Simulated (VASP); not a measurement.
# In3Se in VASP: further runs

The runs below take In3Se through single point, with PBE.

Program: VASP 6.6.1. These are calculated values, not measurements. Logs are shortened: lines on timing, memory, paths and dates and some standing lists are left out, and cuts for length are marked.

**1. The cell of the first run**

The structure is cubic, space group Pm-3m (No. 221). Conventional cell: a = 4.739 Å, b = 4.739 Å, c = 4.739 Å, α = 90.00°, β = 90.00°, γ = 90.00°. Within 4.4 Å of In (site symmetry 4/mmm) lie 8 In at 3.35 Å and 4 Se at 3.35 Å. Within 4.4 Å of Se (site symmetry m-3m) lie 12 In at 3.35 Å.

**2. Single point, PBE**

INCAR

```
SYSTEM = In3Se
  PREC = Accurate
  ENCUT = 520
  EDIFF = 1E-6
  ISMEAR = -1
  SIGMA = 0.05
  LREAL = .False.
  LASPH = .True.
  NELM = 100
  ALGO = Normal
  ISIF = 2
  LWAVE = .False.
  LCHARG = .False.
  GGA = PE
  NBANDS = 30
```

KPOINTS

```
Automatic mesh
0
Gamma
  6 6 6
  0 0 0
```

POSCAR

```
In3Se
1.0
    4.7388343927      0.0000000000      0.0000000000
    0.0000000000      4.7388343927      0.0000000000
    0.0000000000      0.0000000000      4.7388343927
In Se
3 1
Direct
    0.5000000000      0.5000000000      0.0000000000
    0.5000000000      0.0000000000      0.5000000000
    0.0000000000      0.5000000000      0.5000000000
    0.0000000000      0.0000000000      0.0000000000
```

Potentials or basis: VASP PAW PBE potentials, release 64 (In_d, Se).

The run is started by

```console
cat potpaw_PBE.64/In_d/POTCAR potpaw_PBE.64/Se/POTCAR > POTCAR
mpirun -np 1 vasp_std > vasp.out
```

OUTCAR:

```text
SYSTEM = In3Se
   PREC = Accurate
   ENCUT = 520
   EDIFF = 1E-6
   ISMEAR = -1
   LREAL = .False.
   LASPH = .True.
   NELM = 100
   ISIF = 2
   GGA = PE

 ion  position               nearest neighbor table
   1  0.500  0.500  0.000-   2 3.35   3 3.35   4 3.35   2 3.35   3 3.35   2 3.35   4 3.35   2 3.35
                             3 3.35   4 3.35   3 3.35   4 3.35
   2  0.500  0.000  0.500-   1 3.35   3 3.35   4 3.35   1 3.35   4 3.35   1 3.35   3 3.35   1 3.35
                             3 3.35   4 3.35   4 3.35   3 3.35
   3  0.000  0.500  0.500-   1 3.35   2 3.35   4 3.35   1 3.35   4 3.35   2 3.35   4 3.35   4 3.35
                             1 3.35   2 3.35   1 3.35   2 3.35
   4  0.000  0.000  0.000-   1 3.35   2 3.35   3 3.35   2 3.35   3 3.35   1 3.35   3 3.35   3 3.35
                             1 3.35   2 3.35   2 3.35   1 3.35

  LATTYP: Found a simple cubic cell.
 ALAT       =     4.7388343927

  Lattice vectors:

 A1 = (   4.7388343927,   0.0000000000,   0.0000000000)
 A2 = (   0.0000000000,   4.7388343927,   0.0000000000)
 A3 = (   0.0000000000,   0.0000000000,   4.7388343927)

Analysis of symmetry for initial positions (statically):
=====================================================================
 Subroutine PRICEL returns:
 Original cell was already a primitive cell.

 Routine SETGRP: Setting up the symmetry group for a
 simple cubic supercell.

 Subroutine GETGRP returns: Found 48 space group operations
 (whereof 48 operations were pure point group operations)
 out of a pool of 48 trial point group operations.

The static configuration has the point symmetry O_h .

Analysis of symmetry for dynamics (positions and initial velocities):
=====================================================================
 Subroutine PRICEL returns:
 Original cell was already a primitive cell.

 Routine SETGRP: Setting up the symmetry group for a
 simple cubic supercell.

 Subroutine GETGRP returns: Found 48 space group operations
 (whereof 48 operations were pure point group operations)
 out of a pool of 48 trial point group operations.

The dynamic configuration has the point symmetry O_h .

 Subroutine INISYM returns: Found 48 space group operations
 (whereof 48 operations are pure point group operations),
 and found     1 'primitive' translations

----------------------------------------------------------------------------------------

                                     Primitive cell

  volume of cell :     106.4179

  direct lattice vectors                    reciprocal lattice vectors
     4.738834393  0.000000000  0.000000000     0.211022356  0.000000000  0.000000000
     0.000000000  4.738834393  0.000000000     0.000000000  0.211022356  0.000000000
     0.000000000  0.000000000  4.738834393     0.000000000  0.000000000  0.211022356

  length of vectors
     4.738834393  4.738834393  4.738834393     0.211022356  0.211022356  0.211022356

  position of ions in fractional coordinates (direct lattice)
     0.500000000  0.500000000  0.000000000
     0.500000000  0.000000000  0.500000000
     0.000000000  0.500000000  0.500000000
     0.000000000  0.000000000  0.000000000

  ion indices of the primitive-cell ions
   primitive index   ion index
                 1           1
                 2           2
                 3           3
                 4           4

----------------------------------------------------------------------------------------

 KPOINTS: Automatic mesh

Automatic generation of k-mesh.
 Grid dimensions read from file:
 generate k-points for:    6    6    6

 Generating k-lattice:

  Cartesian coordinates                     Fractional coordinates (reciprocal lattice)
     0.035170393  0.000000000  0.000000000     0.166666667  0.000000000  0.000000000
     0.000000000  0.035170393  0.000000000     0.000000000  0.166666667  0.000000000
     0.000000000  0.000000000  0.035170393     0.000000000  0.000000000  0.166666667

  Length of vectors
     0.035170393  0.035170393  0.035170393

  Shift w.r.t. Gamma in fractional coordinates (k-lattice)
     0.000000000  0.000000000  0.000000000

 Subroutine IBZKPT returns following result:
 ===========================================

 Found     20 irreducible k-points:

 Following reciprocal coordinates:
            Coordinates               Weight
  0.000000  0.000000  0.000000      1.000000
  0.166667  0.000000  0.000000      6.000000
  0.333333  0.000000  0.000000      6.000000
  0.500000  0.000000  0.000000      3.000000
  0.166667  0.166667  0.000000     12.000000
  0.333333  0.166667  0.000000     24.000000
[... 12 lines left out ...]
  0.500000  0.500000  0.333333      6.000000
  0.500000  0.500000  0.500000      1.000000
   k-points           NKPTS =     20   k-points in BZ     NKDIM =     20   number of bands    NBANDS=     30
   number of dos      NEDOS =    301   number of ions     NIONS =      4
   total plane-waves  NPLWV =  46656
   dimension x,y,z NGX =    36 NGY =   36 NGZ =   36
   dimension x,y,z NGXF=    72 NGYF=   72 NGZF=   72
   ions per type =               3   1
   NGX,Y,Z   is equivalent  to a cutoff of  12.63, 12.63, 12.63 a.u.
   NGXF,Y,Z  is equivalent  to a cutoff of  25.26, 25.26, 25.26 a.u.
 SYSTEM =  In3Se
   PREC   = accura    normal or accurate (medium, high low for compatibility)
   ISTART =      0    job   : 0-new  1-cont  2-samecut
   ICHARG =      2    charge: 1-file 2-atom 10-const
   ISPIN  =      1    spin polarized calculation?
   LNONCOLLINEAR =      F non collinear calculations
   LSORBIT =      F    spin-orbit coupling
   LASPH  =      T    aspherical Exc in radial PAW
   ENCUT  =  520.0 eV  38.22 Ry    6.18 a.u.   8.81  8.81  8.81*2*pi/ulx,y,z
   NELM   =    100;   NELMIN=  2; NELMDL= -5     # of ELM steps
   EDIFF  = 0.1E-05   stopping-criterion for ELM
   LREAL  =      F    real-space projection
   EDIFFG = 0.1E-04   stopping-criterion for IOM
   NSW    =      0    number of steps for IOM
   IBRION =     -1    ionic relax: 0-MD 1-quasi-New 2-CG
   NFREE  =      0    steps in history (QN), initial steepest desc. (CG)
   ISIF   =      2    stress and relaxation
   ISYM   =      2    0-nonsym 1-usesym 2-fastsym
   POTIM  = 0.5000    time-step for ionic-motion
   TEBEG  =    0.0;   TEEND  =   0.0 temperature during run
   PSTRESS=    0.0 pullay stress
   NELECT =      45.0000    total number of electrons
   NUPDOWN=      -1.0000    fix difference up-down
   EMIN   =  10.00;   EMAX   =-10.00  energy-range for DOS
   EFERMI =   0.00;   METHOD = LEGACY
   ISMEAR =    -1;   SIGMA  =   0.05  broadening in eV -4-tet -1-fermi 0-gaus
   EFERMI_NEDOS =   21; number of points for ismear=-14 and -15
   IALGO  =     38    algorithm
   IMIX   =      4    mixing-type and parameters
     AMIX     =   0.40;   BMIX     =  1.00
     AMIX_MAG =   1.60;   BMIX_MAG =  1.00
  volume/ion in A,a.u.               =      26.60       179.54
  Fermi-wavevector in a.u.,A,eV,Ry     =   1.228780  2.322058 20.543441  1.509900
  Thomas-Fermi vector in A             =   2.363692
   LORBIT       =      0    0 simple, 1 ext, 2 COOP (PROOUT), +10 PAW based schemes
   GGA     = PE    functional components
   LHFCALC =     F    Hartree Fock is set to
   AEXX    =    0.0000 exact exchange contribution
   IVDW    =     0    specifies the selected vdW correction
   LEPSILON=     F    determine dielectric tensor
   LRPA    =     F    only Hartree local field effects (RPA)
 non-spin polarized calculation
  energy-cutoff  :      520.00
  volume of cell :      106.42
 maximum number of plane-waves:      2897
 NGX is ok and might be reduce to    36
   NGX = 17   NGY = 17   NGZ = 17

 number of electron      45.0000044 magnetization

 Free energy of the ion-electron system (eV)
  ---------------------------------------------------
  ext. energy  EPLUGINS =         0.00000000
  ---------------------------------------------------
  free energy    TOTEN  =       -11.67517751 eV

  energy without entropy =      -11.66393668  energy(sigma->0) =      -11.66955709

 E-fermi :   6.4595     XC(G=0):  -9.9278

 val. band max:        6.2372843199   @ k =   0.5000   0.0000   0.0000
 cond. band min:       6.4681088231   @ k =   0.5000   0.1667   0.0000
 fundamental gap:      0.2308245033
 Fermi energy:         6.4594609194

 k-point     1 :       0.0000    0.0000    0.0000
  band No.  band energies     occupation
      1      -8.4531      2.00000
      2      -8.4411      2.00000
      3      -8.4411      2.00000
      4      -8.4411      2.00000
      5      -8.3122      2.00000
      6      -8.3122      2.00000
[... 22 lines left out ...]
     29      11.7672      0.00000
     30      13.3341      0.00000

 k-point     2 :       0.1667    0.0000    0.0000
  band No.  band energies     occupation
      1      -8.4363      2.00000
      2      -8.4269      2.00000
      3      -8.4141      2.00000
      4      -8.4141      2.00000
      5      -8.3088      2.00000
      6      -8.2943      2.00000
[... 22 lines left out ...]
     29      12.4558      0.00000
     30      13.4547      0.00000

 k-point     3 :       0.3333    0.0000    0.0000
  band No.  band energies     occupation
      1      -8.4261      2.00000
      2      -8.3616      2.00000
      3      -8.3395      2.00000
      4      -8.3395      2.00000
      5      -8.2999      2.00000
      6      -8.2496      2.00000
[... 22 lines left out ...]
     29      12.5009      0.00000
     30      13.0094      0.00000

 k-point     4 :       0.5000    0.0000    0.0000
  band No.  band energies     occupation
      1      -8.4207      2.00000
      2      -8.3203      2.00000
      3      -8.2813      2.00000
      4      -8.2579      2.00000
      5      -8.2579      2.00000
      6      -8.2157      2.00000
[... 484 lines left out ...]
     29      13.4512      0.00000
     30      13.4814      0.00000

 k-point    19 :       0.5000    0.5000    0.3333
  band No.  band energies     occupation
      1      -8.4305      2.00000
      2      -8.3326      2.00000
      3      -8.3326      2.00000
      4      -8.3307      2.00000
      5      -8.3050      2.00000
      6      -8.3050      2.00000
[... 22 lines left out ...]
     29      13.6442      0.00000
     30      14.5384      0.00000

 k-point    20 :       0.5000    0.5000    0.5000
  band No.  band energies     occupation
      1      -8.4610      2.00000
      2      -8.3430      2.00000
      3      -8.3430      2.00000
      4      -8.3430      2.00000
      5      -8.3129      2.00000
      6      -8.3129      2.00000
[... 22 lines left out ...]
     29      14.6462      0.00000
     30      15.0053      0.00000

------------------------ aborting loop because EDIFF is reached ----------------------------------------

  FORCE on cell =-STRESS in cart. coord.  units (eV):
  Direction    XX          YY          ZZ          XY          YZ          ZX
  --------------------------------------------------------------------------------------
  -------------------------------------------------------------------------------------
  Total        0.7719693      0.7719693      0.7719693      0.0000000     -0.0000000     -0.0000000
  in kB       11.6224047     11.6224047     11.6224047      0.0000000     -0.0000000     -0.0000000
  external PRESSURE =      11.6224047 kB  Pullay stress =       0.0000000 kB

 VOLUME and BASIS-vectors are now :
 -----------------------------------------------------------------------------
  energy-cutoff  :      520.00
  volume of cell :      106.42
      direct lattice vectors                 reciprocal lattice vectors
     4.738834393  0.000000000  0.000000000     0.211022356  0.000000000  0.000000000
     0.000000000  4.738834393  0.000000000     0.000000000  0.211022356  0.000000000
     0.000000000  0.000000000  4.738834393     0.000000000  0.000000000  0.211022356

 POSITION                                       TOTAL-FORCE (eV/Angst)
 -----------------------------------------------------------------------------------
      2.36942      2.36942      0.00000         0.000000      0.000000      0.000000
      2.36942      0.00000      2.36942         0.000000      0.000000      0.000000
      0.00000      2.36942      2.36942         0.000000      0.000000      0.000000
      0.00000      0.00000      0.00000         0.000000      0.000000      0.000000
 -----------------------------------------------------------------------------------
    total drift:                                0.000000      0.000000      0.000000

  FREE ENERGIE OF THE ION-ELECTRON SYSTEM (eV)
  ---------------------------------------------------
  free  energy   TOTEN  =       -11.6751775127 eV

  energy  without entropy=      -11.6639366764  energy(sigma->0) =      -11.66955709
```

Run time: 33 s. Hardware: 1 thread of Intel Xeon Platinum 8488C (Sapphire Rapids), shared host; peak memory 0.22 GiB.

Results:

```
Free energy            : -11.6752 eV
Pressure               : 1.2 GPa
Band gap on the k mesh : zero (an odd number of electrons rules out a gap without spin polarisation)
```

Caveat: spin-orbit coupling is left out, which moves the levels of the heavy elements.

**3. Single point, PBE**

This run uses another cell than the first one, of 28.27 Å³/atom.

INCAR

```
ALGO     = Normal         # electronic algorithm
EDIFF    = 1E-6           # SCF threshold, eV
ENCUT    = 520            # plane-wave cutoff, eV
GGA      = PE             # functional
ISIF     = 2              # what is computed and relaxed
ISMEAR   = -1             # smearing method
LASPH    = True           # aspherical terms in the spheres
LCHARG   = True           # write CHGCAR
LELF     = True           # ELF
LREAL    = False          # projectors in reciprocal space
LVHAR    = True         
LWAVE    = False          # write WAVECAR
NBANDS   = 30             # bands
NELM     = 80             # most SCF steps
PREC     = Accurate       # precision mode
SIGMA    = 0.05           # smearing width, eV
```

KPOINTS

```
k-points
0
Gamma
  6 6 6
```

POSCAR

```
In3Se
1.0
    4.8355718940      0.0000000000      0.0000000000
    0.0000000000      4.8355718940      0.0000000000
    0.0000000000      0.0000000000      4.8355718940
In Se
3 1
Direct
    0.5000000000      0.5000000000      0.0000000000
    0.5000000000      0.0000000000      0.5000000000
    0.0000000000      0.5000000000      0.5000000000
    0.0000000000      0.0000000000      0.0000000000
```

Potentials or basis: VASP PAW PBE potentials, release 64 (In_d, Se).

The run is started by

```console
cat potpaw_PBE.64/In_d/POTCAR potpaw_PBE.64/Se/POTCAR > POTCAR
mpirun -np 1 vasp_std > vasp.out
```

Wall time 32 s (1 thread of Intel Xeon Platinum 8488C (Sapphire Rapids), shared host); peak memory 0.22 GiB.

The run converged. Its results:

| Property | Result |
| --- | --- |
| Free energy | -11.6802 eV |
| Pressure | -0.9 GPa |
| Band gap on the k mesh | zero (an odd number of electrons rules out a gap without spin polarisation) |

Levels at points of the mesh, in eV from the Fermi level:
```csv
k point,band 20,band 21,band 22,band 23,band 24,band 25
"(0.00, 0.00, 0.00)",-3.24,-2.34,-2.34,1.04,1.04,1.04
"(0.50, 0.00, 0.00)",-2.45,-1.83,-1.10,-0.14,-0.14,1.36
"(0.50, 0.50, 0.00)",-1.98,-0.88,-0.80,-0.80,1.26,1.71
"(0.50, 0.50, 0.50)",-4.12,-4.12,-4.12,-3.19,2.87,2.87
```

Caveat: spin-orbit coupling is left out, which moves the levels of the heavy elements.

**4. Single point, PBE**

This run uses another cell than the first one, of 28.82 Å³/atom.

INCAR

```
SYSTEM = In3Se
ALGO = Normal
EDIFF = 1E-6
ENCUT = 520
GGA = PE
ISIF = 2
ISMEAR = -1
LASPH = .TRUE.
LCHARG = .TRUE.
LELF = .TRUE.
LREAL = .FALSE.
LVHAR = .TRUE.
LWAVE = .FALSE.
NBANDS = 30
NELM = 80
PREC = Accurate
SIGMA = 0.05
```

KPOINTS

```
k-points
0
G
  6 6 6
  0 0 0
```

POSCAR

```
In3Se
1.0
    4.8669725914      0.0000000000      0.0000000000
    0.0000000000      4.8669725914      0.0000000000
    0.0000000000      0.0000000000      4.8669725914
In Se
3 1
Direct
    0.5000000000      0.5000000000      0.0000000000
    0.5000000000      0.0000000000      0.5000000000
    0.0000000000      0.5000000000      0.5000000000
    0.0000000000      0.0000000000      0.0000000000
```

The run is started by

```console
cat potpaw_PBE.64/In_d/POTCAR potpaw_PBE.64/Se/POTCAR > POTCAR
mpirun -np 1 vasp_std > vasp.out
```

Run time: 34 s. Hardware: 1 thread of Intel Xeon Platinum 8488C (Sapphire Rapids), shared host; peak memory 0.22 GiB.

It converged, with:

| Quantity | Value |
| --- | --- |
| Free energy | -11.6645 eV |
| Pressure | -1.4 GPa |
| Band gap on the k mesh | zero (an odd number of electrons rules out a gap without spin polarisation) |

Levels at points of the mesh, in eV from the Fermi level:
| k point | band 20 | band 21 | band 22 | band 23 | band 24 | band 25 |
| --- | --- | --- | --- | --- | --- | --- |
| (0.00, 0.00, 0.00) | -3.16 | -2.37 | -2.37 | 1.03 | 1.03 | 1.03 |
| (0.50, 0.00, 0.00) | -2.39 | -1.89 | -1.08 | -0.11 | -0.11 | 1.39 |
| (0.50, 0.50, 0.00) | -1.93 | -0.85 | -0.82 | -0.82 | 1.22 | 1.72 |
| (0.50, 0.50, 0.50) | -4.01 | -4.01 | -4.01 | -3.11 | 2.81 | 2.81 |

Caveat: spin-orbit coupling is left out, which moves the levels of the heavy elements.

(Continued in part 2 of 2.)

The gap in the log of VASP goes by the Fermi energy; the results here count the filled bands.